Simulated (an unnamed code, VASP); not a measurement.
## One calculation of P, two programs

```
CELL_PARAMETERS angstrom
1.72045 0.99330 2.93468
-1.72045 0.99330 2.93468
0.00000 -1.98660 2.93468
ATOMIC_POSITIONS crystal
P 0.23358 0.23358 0.23358
P 0.76642 0.76642 0.76642
```

Alike in both runs: functional PBEsol; k mesh 15 × 15 × 15; occupations gaussian, width 0.1 eV; no spin polarisation.

The unnamed code relaxed the structure, and its values are those at the end. VASP's run is a single point on that final structure, the one shown.

```csv
,VASP,unnamed code
version,VASP 6.6.1,unnamed code
potentials or method,"VASP PAW PBE potentials, release 64 (P)","scalar-relativistic, plane waves, PAW"
plane-wave cutoff (eV),520,420
valence electrons in the cell,10,10
```

VASP gave:

* gap on the k mesh at the Fermi level (eV): none
* pressure (GPa): 0.0
* rms of the force components (eV/Å): 0.019

Task: Which values does the unnamed code return?

Result: gap on the k mesh at the Fermi level (eV): none; pressure (GPa): 0.0; rms of the force components (eV/Å): 0.000.

VASP's potentials were made for PBE, not for PBEsol. A gap of «none» marks a metal or a gap that the smearing closes.
